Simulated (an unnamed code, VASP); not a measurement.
**Two plane-wave programs on CaO**

```
CELL_PARAMETERS angstrom
0.00000 2.34960 2.34960
2.34960 0.00000 2.34960
2.34960 2.34960 0.00000
ATOMIC_POSITIONS crystal
Ca 0.00000 0.00000 0.00000
O 0.50000 0.50000 0.50000
```

Change from the starting cell: hydrostatic strain -2.0%.

Alike in both runs: task single point; functional HSE06; k mesh 6 × 6 × 6; no spin polarisation.

|  | VASP | unnamed code |
| --- | --- | --- |
| version | VASP 6.6.1 | unnamed code |
| potentials or method | VASP PAW PBE potentials, release 64 (Ca_sv, O_h) | plane waves, PAW |
| plane-wave cutoff (eV) | 1000 | 420 |
| occupations | gaussian, width 0.01 eV | fixed |
| valence electrons in the cell | 16 | 16 |

|  | VASP | unnamed code | unnamed code less VASP |
| --- | --- | --- | --- |
| gap on the k mesh at the Fermi level (eV) | 5.28 | 5.30 | +0.019 |

The unnamed code's warnings: stress exchange threshold loose, stress scf threshold loose.

Time and hardware:

- unnamed code: 15 s of wall time on 1 NVIDIA H100 GPU, with 2 threads of an AMD EPYC 7R13 (Zen 3).

Each time is that of a single run on a shared host, so it is rough. A time includes anything else that the run computed. The unnamed code was a development build.
